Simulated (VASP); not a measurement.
Crystal: La4HfO.

```
La Hf O
1.0
     4.55828    0.00000    0.00000
     0.00000    4.55828    0.00000
     0.00000    0.00000    6.45282
La Hf O
4 1 1
Direct
  0.50000 0.00000 0.74647
  0.00000 0.50000 0.25353
  0.50000 0.00000 0.25353
  0.00000 0.50000 0.74647
  0.00000 0.00000 0.00000
  0.50000 0.50000 0.50000
```

The cell was generated, and may not be a known phase.

- Program: VASP 6.6.1
- Task: relaxation of cell and atoms
- Functional: PBE
- Potentials or basis: VASP PAW PBE potentials, release 64 (La, Hf_pv, O)
- Cutoff: 600 eV
- k mesh: 4 × 4 × 4
- Occupations: gaussian, width 0.1 eV
- Spin: no spin polarisation

At the start: pressure 17.9 GPa; volume 22.35 Å³/atom.

Task: How do energy, volume and symmetry change on relaxing?

Result: Over 8 steps the energy falls by 370.6 meV/atom and the volume is 28.86 Å³/atom (+29.1 %); space group P4/mmm (No. 123, to 0.1 Å) before and after.

The path:
```
step  energy change (eV)  largest force (eV/Å)  pressure (GPa)  volume (Å³)
   1              0.0000                1.6742           17.86       134.08
   2             -2.0178                0.2678           -2.75       188.39
   3             -2.1139                0.5246           -0.17       175.55
   4             -2.1149                0.5021           -0.41       176.60
   5             -2.1604                0.3703           -0.30       175.36
   6             -2.2077                0.0132            0.13       172.62
   7             -2.2219                0.0135           -0.07       173.00
   8             -2.2234                0.0143           -0.15       173.15
```

Final structure:
```
La Hf O
1.0
     4.94924    0.00000    0.00000
     0.00000    4.94924    0.00000
     0.00000    0.00000    7.06887
La Hf O
4 1 1
Direct
  0.50000 0.00000 0.72310
  0.00000 0.50000 0.27690
  0.50000 0.00000 0.27690
  0.00000 0.50000 0.72310
  0.00000 0.00000 0.00000
  0.50000 0.50000 0.50000
```

Caveat: the volume moved by over 15 % at a fixed basis, so the end points are rough.

The PBE cell relaxation behind this (6 atoms in its input) took 9.7 min of wall time on one MPI rank of AMD EPYC 9R45 (Zen 5). Command: `mpirun -np 1 vasp_std > vasp.out`. The host was shared with other jobs, which can slow a run.
